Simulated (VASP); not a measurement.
# Fe in VASP: a series of runs

Fe is run at these levels: PBEsol; tasks: single point, relaxation of cell and atoms.

Program: VASP 6.6.1. These are calculated values, not measurements. Logs are shortened: lines on timing, memory, paths and dates and some standing lists are left out, and cuts for length are marked.

## Step 1: The cell of the first run

The structure is cubic, space group Fm-3m (No. 225). Conventional cell: a = 3.405 Å, b = 3.405 Å, c = 3.405 Å, α = 90.00°, β = 90.00°, γ = 90.00°. Within 3.2 Å of Fe (site symmetry m-3m) lie 12 Fe at 2.41 Å.

This isn't the form of Fe at room conditions, which is bcc.

## Step 2: Single point, PBEsol

INCAR reads:

```
SYSTEM = Fe
PREC = Accurate ; ENCUT = 520
EDIFF = 1E-7 ; ISMEAR = 0
SIGMA = 0.1 ; LREAL = .FALSE.
LASPH = .TRUE. ; NELM = 80
ALGO = Fast ; ISIF = 2
LWAVE = .FALSE. ; LCHARG = .TRUE.
GGA = PS ; LELF = .TRUE.
LVHAR = .TRUE. ; NBANDS = 10
```

KPOINTS reads:

```
Automatic mesh
0
G
  8 8 8
  0 0 0
```

POSCAR reads:

```
Fe
1.0
    0.0000000000      1.7025274223      1.7025274223
    1.7025274223      0.0000000000      1.7025274223
    1.7025274223      1.7025274223      0.0000000000
Fe
1
Direct
    0.5000000000      0.5000000000      0.5000000000
```

Potentials or basis: VASP PAW PBE potentials, release 64 (Fe).

Command:

```
cat potpaw_PBE.64/Fe/POTCAR > POTCAR
mpirun -np 1 vasp_std > vasp.out
```

OUTCAR:

```text
SYSTEM = Fe
   PREC = Accurate
   ENCUT = 520
   EDIFF = 1E-7
   ISMEAR = 0
   LREAL = .FALSE.
   LASPH = .TRUE.
   NELM = 80
   ISIF = 2
   GGA = PS

 ion  position               nearest neighbor table
   1  0.500  0.500  0.500-

  LATTYP: Found a face centered cubic cell.
 ALAT       =     3.4050548446

  Lattice vectors:

 A1 = (   0.0000000000,   1.7025274223,   1.7025274223)
 A2 = (   1.7025274223,   0.0000000000,   1.7025274223)
 A3 = (   1.7025274223,   1.7025274223,   0.0000000000)

Analysis of symmetry for initial positions (statically):
=====================================================================
 Subroutine PRICEL returns:
 Original cell was already a primitive cell.

 Routine SETGRP: Setting up the symmetry group for a
 face centered cubic supercell.

 Subroutine GETGRP returns: Found 48 space group operations
 (whereof 48 operations were pure point group operations)
 out of a pool of 48 trial point group operations.

The static configuration has the point symmetry O_h .

Analysis of symmetry for dynamics (positions and initial velocities):
=====================================================================
 Subroutine PRICEL returns:
 Original cell was already a primitive cell.

 Routine SETGRP: Setting up the symmetry group for a
 face centered cubic supercell.

 Subroutine GETGRP returns: Found 48 space group operations
 (whereof 48 operations were pure point group operations)
 out of a pool of 48 trial point group operations.

The dynamic configuration has the point symmetry O_h .

 Subroutine INISYM returns: Found 48 space group operations
 (whereof 48 operations are pure point group operations),
 and found     1 'primitive' translations

----------------------------------------------------------------------------------------

                                     Primitive cell

  volume of cell :       9.8699

  direct lattice vectors                    reciprocal lattice vectors
     0.000000000  1.702527422  1.702527422    -0.293681026  0.293681026  0.293681026
     1.702527422  0.000000000  1.702527422     0.293681026 -0.293681026  0.293681026
     1.702527422  1.702527422  0.000000000     0.293681026  0.293681026 -0.293681026

  length of vectors
     2.407737371  2.407737371  2.407737371     0.508670458  0.508670458  0.508670458

  position of ions in fractional coordinates (direct lattice)
     0.500000000  0.500000000  0.500000000

  ion indices of the primitive-cell ions
   primitive index   ion index
                 1           1

----------------------------------------------------------------------------------------

 KPOINTS: Automatic mesh

Automatic generation of k-mesh.
 Grid dimensions read from file:
 generate k-points for:    8    8    8

 Generating k-lattice:

  Cartesian coordinates                     Fractional coordinates (reciprocal lattice)
    -0.036710128  0.036710128  0.036710128     0.125000000  0.000000000  0.000000000
     0.036710128 -0.036710128  0.036710128     0.000000000  0.125000000  0.000000000
     0.036710128  0.036710128 -0.036710128     0.000000000  0.000000000  0.125000000

  Length of vectors
     0.063583807  0.063583807  0.063583807

  Shift w.r.t. Gamma in fractional coordinates (k-lattice)
     0.000000000  0.000000000  0.000000000

 Subroutine IBZKPT returns following result:
 ===========================================

 Found     29 irreducible k-points:

 Following reciprocal coordinates:
            Coordinates               Weight
  0.000000  0.000000  0.000000      1.000000
  0.125000  0.000000  0.000000      8.000000
  0.250000  0.000000  0.000000      8.000000
  0.375000  0.000000  0.000000      8.000000
  0.500000  0.000000  0.000000      4.000000
  0.125000  0.125000  0.000000      6.000000
[... 16 lines left out ...]
  0.500000  0.250000  0.125000     48.000000
 -0.375000  0.250000  0.125000     24.000000
 [... further k-points ...]
   k-points           NKPTS =     29   k-points in BZ     NKDIM =     29   number of bands    NBANDS=     10
   number of dos      NEDOS =    301   number of ions     NIONS =      1
   total plane-waves  NPLWV =   5832
   dimension x,y,z NGX =    18 NGY =   18 NGZ =   18
   dimension x,y,z NGXF=    36 NGYF=   36 NGZF=   36
   ions per type =               1
   NGX,Y,Z   is equivalent  to a cutoff of  12.43, 12.43, 12.43 a.u.
   NGXF,Y,Z  is equivalent  to a cutoff of  24.86, 24.86, 24.86 a.u.
 SYSTEM =  Fe
   PREC   = accura    normal or accurate (medium, high low for compatibility)
   ISTART =      0    job   : 0-new  1-cont  2-samecut
   ICHARG =      2    charge: 1-file 2-atom 10-const
   ISPIN  =      1    spin polarized calculation?
   LNONCOLLINEAR =      F non collinear calculations
   LSORBIT =      F    spin-orbit coupling
   LASPH  =      T    aspherical Exc in radial PAW
   ENCUT  =  520.0 eV  38.22 Ry    6.18 a.u.   4.48  4.48  4.48*2*pi/ulx,y,z
   NELM   =     80;   NELMIN=  2; NELMDL= -5     # of ELM steps
   EDIFF  = 0.1E-06   stopping-criterion for ELM
   LREAL  =      F    real-space projection
   EDIFFG = 0.1E-05   stopping-criterion for IOM
   NSW    =      0    number of steps for IOM
   IBRION =     -1    ionic relax: 0-MD 1-quasi-New 2-CG
   NFREE  =      0    steps in history (QN), initial steepest desc. (CG)
   ISIF   =      2    stress and relaxation
   ISYM   =      2    0-nonsym 1-usesym 2-fastsym
   POTIM  = 0.5000    time-step for ionic-motion
   TEBEG  =    0.0;   TEEND  =   0.0 temperature during run
   PSTRESS=    0.0 pullay stress
   NELECT =       8.0000    total number of electrons
   NUPDOWN=      -1.0000    fix difference up-down
   EMIN   =  10.00;   EMAX   =-10.00  energy-range for DOS
   EFERMI =   0.00;   METHOD = LEGACY
   ISMEAR =     0;   SIGMA  =   0.10  broadening in eV -4-tet -1-fermi 0-gaus
   EFERMI_NEDOS =   21; number of points for ismear=-14 and -15
   IALGO  =     68    algorithm
   IMIX   =      4    mixing-type and parameters
     AMIX     =   0.40;   BMIX     =  1.00
     AMIX_MAG =   1.60;   BMIX_MAG =  1.00
  volume/ion in A,a.u.               =       9.87        66.61
  Fermi-wavevector in a.u.,A,eV,Ry     =   1.526397  2.884471 31.700030  2.329886
  Thomas-Fermi vector in A             =   2.634436
   LORBIT       =      0    0 simple, 1 ext, 2 COOP (PROOUT), +10 PAW based schemes
   GGA     = PS    functional components
   LHFCALC =     F    Hartree Fock is set to
   AEXX    =    0.0000 exact exchange contribution
   IVDW    =     0    specifies the selected vdW correction
   LEPSILON=     F    determine dielectric tensor
   LRPA    =     F    only Hartree local field effects (RPA)
 non-spin polarized calculation
 RMM-DIIS sequential band-by-band and
 Gauss-broadening in eV      SIGMA  =   0.10
  energy-cutoff  :      520.00
  volume of cell :        9.87
 maximum number of plane-waves:       283
 NGX is ok and might be reduce to    18
   NGX =  9   NGY =  9   NGZ =  9

 number of electron       8.0000003 magnetization

 Free energy of the ion-electron system (eV)
  ---------------------------------------------------
  ext. energy  EPLUGINS =         0.00000000
  ---------------------------------------------------
  free energy    TOTEN  =        -8.86809595 eV

  energy without entropy =       -8.85770945  energy(sigma->0) =       -8.86290270

 E-fermi :   6.9907     XC(G=0): -14.1377

 val. band max:        6.9690421531   @ k =  -0.3750   0.3750   0.1250
 cond. band min:       6.9992712419   @ k =   0.0000   0.0000   0.0000
 fundamental gap:      0.0302290888
 Fermi energy:         6.9907100030

 k-point     1 :       0.0000    0.0000    0.0000
  band No.  band energies     occupation
      1      -2.0352      2.00000
      2       5.3508      2.00000
      3       5.3508      2.00000
      4       5.3508      2.00000
      5       6.9993      0.90363
      6       6.9993      0.90363
      7      30.6775      0.00000
      8      36.4009      0.00000
      9      36.4009      0.00000
     10      36.4009      0.00000

 k-point     2 :       0.1250    0.0000    0.0000
  band No.  band energies     occupation
      1      -1.3628      2.00000
      2       5.1098      2.00000
      3       5.5291      2.00000
      4       5.5291      2.00000
      5       6.9265      1.63611
      6       6.9265      1.63611
      7      29.3943      0.00000
      8      32.5184      0.00000
      9      35.8840      0.00000
     10      35.8840      0.00000

 k-point     3 :       0.2500    0.0000    0.0000
  band No.  band energies     occupation
      1       0.3569      2.00000
      2       4.7970      2.00000
      3       5.6377      2.00000
      4       5.6377      2.00000
      5       7.1331      0.04408
      6       7.1331      0.04408
      7      23.8734      0.00000
      8      31.1204      0.00000
      9      35.2227      0.00000
     10      35.2227      0.00000

 k-point     4 :       0.3750    0.0000    0.0000
  band No.  band energies     occupation
      1       1.7568      2.00000
      2       5.3867      2.00000
      3       5.3867      2.00000
      4       5.7380      2.00000
      5       7.7935      0.00000
      6       7.7935      0.00000
      7      18.5060      0.00000
      8      29.7948      0.00000
      9      34.8393      0.00000
     10      34.8393      0.00000
[... 222 lines left out ...]
 k-point    22 :       0.3750    0.2500    0.1250
  band No.  band energies     occupation
      1       1.6557      2.00000
      2       4.0565      2.00000
      3       5.2616      2.00000
      4       6.6526      2.00000
      5       6.6970      1.99997
      6       8.2725      0.00000
      7      24.7506      0.00000
      8      25.1834      0.00000
      9      30.6311      0.00000
     10      34.6159      0.00000

 k-point    23 :       0.5000    0.2500    0.1250
  band No.  band energies     occupation
      1       2.8815      2.00000
      2       4.1322      2.00000
      3       4.7774      2.00000
      4       6.3723      2.00000
      5       7.6292      0.00000
      6      10.0938      0.00000
      7      19.3589      0.00000
      8      24.6318      0.00000
      9      28.0728      0.00000
     10      35.2256      0.00000

 k-point    24 :      -0.3750    0.2500    0.1250
  band No.  band energies     occupation
      1       3.1189      2.00000
      2       4.0338      2.00000
      3       5.1277      2.00000
      4       6.1721      2.00000
      5       8.0135      0.00000
      6      12.1460      0.00000
      7      15.8970      0.00000
      8      24.8960      0.00000
      9      26.7689      0.00000
     10      34.6873      0.00000

 [... further k-points ...]

------------------------ aborting loop because EDIFF is reached ----------------------------------------

  FORCE on cell =-STRESS in cart. coord.  units (eV):
  Direction    XX          YY          ZZ          XY          YZ          ZX
  --------------------------------------------------------------------------------------
  -------------------------------------------------------------------------------------
  Total       -0.0471503     -0.0471503     -0.0471503      0.0000000      0.0000000      0.0000000
  in kB       -7.6539022     -7.6539022     -7.6539022      0.0000000      0.0000000      0.0000000
  external PRESSURE =      -7.6539022 kB  Pullay stress =       0.0000000 kB

 VOLUME and BASIS-vectors are now :
 -----------------------------------------------------------------------------
  energy-cutoff  :      520.00
  volume of cell :        9.87
      direct lattice vectors                 reciprocal lattice vectors
     0.000000000  1.702527422  1.702527422    -0.293681026  0.293681026  0.293681026
     1.702527422  0.000000000  1.702527422     0.293681026 -0.293681026  0.293681026
     1.702527422  1.702527422  0.000000000     0.293681026  0.293681026 -0.293681026

 POSITION                                       TOTAL-FORCE (eV/Angst)
 -----------------------------------------------------------------------------------
      1.70253      1.70253      1.70253         0.000000      0.000000      0.000000
 -----------------------------------------------------------------------------------
    total drift:                               -0.000000     -0.000000     -0.000000

  FREE ENERGIE OF THE ION-ELECTRON SYSTEM (eV)
  ---------------------------------------------------
  free  energy   TOTEN  =        -8.8680959529 eV

  energy  without entropy=       -8.8577094503  energy(sigma->0) =       -8.86290270
```

It took 12 s on 1 thread of AMD EPYC 7R13, shared host; peak memory 0.09 GiB.

What came out:

```yaml
Free_energy: -8.8681 eV
Pressure: -0.8 GPa
Band_gap_on_the_k_mesh: zero (bands 4 and 5 overlap by 1.89 eV)
```

Caveat: the k points lie up to 0.40 Å⁻¹ apart, too coarse for converged energies and pressures of a metal; the PAW data sets were made with another functional, which shifts forces and pressure a little; the run has no spin polarisation.

## Step 3: Relaxation of cell and atoms, PBEsol

INCAR reads:

```
SYSTEM = Fe
PREC = Accurate
ENCUT = 600
EDIFF = 1E-6
ISMEAR = 0
SIGMA = 0.1
LREAL = .FALSE.
LASPH = .TRUE.
NELM = 80
ALGO = Fast
ISIF = 3
LWAVE = .FALSE.
LCHARG = .FALSE.
GGA = PS
IBRION = 2
NSW = 90
EDIFFG = -0.04
```

KPOINTS is that of step 2.

POSCAR reads:

```
Fe
1.0
    0.0000000000      1.7032856596      1.7032856596
    1.7032856596      0.0000000000      1.7032856596
    1.7032856596      1.7032856596      0.0000000000
Fe
1
Direct
    0.5000000000      0.5000000000      0.5000000000
```

Potentials or basis: VASP PAW PBE potentials, release 64 (Fe).

Command:

```
cat potpaw_PBE.64/Fe/POTCAR > POTCAR
mpirun -np 1 vasp_std > vasp.out
```

OUTCAR:

```text
SYSTEM = Fe
   PREC = Accurate
   ENCUT = 600
   EDIFF = 1E-6
   ISMEAR = 0
   LREAL = .FALSE.
   LASPH = .TRUE.
   NELM = 80
   ISIF = 3
   GGA = PS
   IBRION = 2
   NSW = 90
   EDIFFG = -0.04

 ion  position               nearest neighbor table
   1  0.500  0.500  0.500-

  LATTYP: Found a face centered cubic cell.
 ALAT       =     3.4065713192

  Lattice vectors:

 A1 = (   0.0000000000,   1.7032856596,   1.7032856596)
 A2 = (   1.7032856596,   0.0000000000,   1.7032856596)
 A3 = (   1.7032856596,   1.7032856596,   0.0000000000)

Analysis of symmetry for initial positions (statically):
=====================================================================
 Subroutine PRICEL returns:
 Original cell was already a primitive cell.

[... 252 lines left out ...]
 cond. band min:       7.0316394718   @ k =   0.0000   0.0000   0.0000
 fundamental gap:      0.0306473557
 Fermi energy:         7.0228096456

 k-point     1 :       0.0000    0.0000    0.0000
  band No.  band energies     occupation
      1      -2.0188      2.00000
      2       5.3762      2.00000
      3       5.3762      2.00000
      4       5.3762      2.00000
      5       7.0316      0.90062
      6       7.0316      0.90062
      7      30.7342      0.00000
      8      36.4783      0.00000
[... 243 lines left out ...]
 k-point    24 :      -0.3750    0.2500    0.1250
  band No.  band energies     occupation
      1       3.1378      2.00000
      2       4.0540      2.00000
      3       5.1533      2.00000
      4       6.2007      2.00000
      5       8.0500      0.00000
      6      12.1933      0.00000
      7      15.9575      0.00000
      8      24.9607      0.00000

 [... further k-points ...]

------------------------ aborting loop because EDIFF is reached ----------------------------------------

  FORCE on cell =-STRESS in cart. coord.  units (eV):
  Direction    XX          YY          ZZ          XY          YZ          ZX
  --------------------------------------------------------------------------------------
  -------------------------------------------------------------------------------------
  Total        0.0089640      0.0089640      0.0089640      0.0000000      0.0000000      0.0000000
  in kB        1.4592390      1.4592390      1.4592390      0.0000000      0.0000000      0.0000000
  external PRESSURE =       1.4592390 kB  Pullay stress =       0.0000000 kB
[... 16 lines left out ...]
  FREE ENERGIE OF THE ION-ELECTRON SYSTEM (eV)
  ---------------------------------------------------
  free  energy   TOTEN  =        -8.8678148979 eV

  energy  without entropy=       -8.8574390806  energy(sigma->0) =       -8.86262699

 reached required accuracy - stopping structural energy minimisation
```

OSZICAR:

```text
N       E                     dE             d eps       ncg     rms          rms(c)
DAV:   1     0.129466109464E+02    0.12947E+02   -0.46140E+03   472   0.146E+03
DAV:   2    -0.104630261341E+02   -0.23410E+02   -0.22627E+02   472   0.133E+02
DAV:   3    -0.105926146978E+02   -0.12959E+00   -0.12956E+00   600   0.149E+01
[... 22 lines left out ...]
RMM:   2    -0.886804743283E+01    0.24624E-02   -0.67274E-03   464   0.152E+00    0.968E-02
RMM:   3    -0.886786738062E+01    0.18005E-03   -0.51752E-04   464   0.490E-01    0.582E-02
RMM:   4    -0.886782421639E+01    0.43164E-04   -0.94429E-05   463   0.102E-01    0.252E-02
RMM:   5    -0.886781477384E+01    0.94425E-05   -0.25862E-05   462   0.102E-01    0.506E-03
RMM:   6    -0.886781489794E+01   -0.12409E-06   -0.11573E-06   283   0.142E-02
   3 F= -.88678149E+01 E0= -.88626270E+01  d E =-.160790E-03
```

CONTCAR:

```text
Fe
   1.00000000000000
     0.0000000000000000    1.7009255794578924    1.7009255794578924
     1.7009255794578924    0.0000000000000000    1.7009255794578924
     1.7009255794578924    1.7009255794578924    0.0000000000000000
  Fe
     1
Direct
     0.5000000000000000    0.5000000000000000    0.5000000000000000

  0.00000000E+00  0.00000000E+00  0.00000000E+00
```

Wall time 18 s (1 thread of AMD EPYC 7R13, shared host); peak memory 0.1 GiB.

Results:

```yaml
Free_energy: -8.8678 eV
Relaxed_volume: 9.84 Å³/atom
Relaxed_cell: a = 2.405 Å, b = 2.405 Å, c = 2.405 Å, α = 60.00°, β = 60.00°, γ = 60.00°
Space_group_after_relaxing_to_0.1_Å: Fm-3m (No. 225)
Energy_gained_by_relaxing: 0.2 meV/atom
Ionic_steps: 3
Pressure_after_relaxing: 0.1 GPa
Band_gap_on_the_k_mesh: zero (bands 4 and 5 overlap by 1.89 eV)
```

Step by step:
| step | energy change (eV) | largest force (eV/Å) | pressure (GPa) | volume (Å³) |
| --- | --- | --- | --- | --- |
| 1 | 0.0000 | 0.0000 | -1.15 | 9.88 |
| 2 | 0.0002 | 0.0000 | 2.08 | 9.78 |
| 3 | -0.0002 | 0.0000 | 0.15 | 9.84 |

Final structure:
```xyz
1
Lattice="0.0000 1.7009 1.7009 1.7009 0.0000 1.7009 1.7009 1.7009 0.0000" Properties=species:S:1:pos:R:3 pbc="T T T"
Fe    1.7009    1.7009    1.7009
```

Caveat: the k points lie up to 0.40 Å⁻¹ apart in the final cell, too coarse for converged energies and pressures of a metal; the PAW data sets were made with another functional, which shifts forces and pressure a little; the run has no spin polarisation. Spin polarisation is off, so any magnetic state and its effect on volume and gap are missing.

(Part 1 of 2 ends here.)
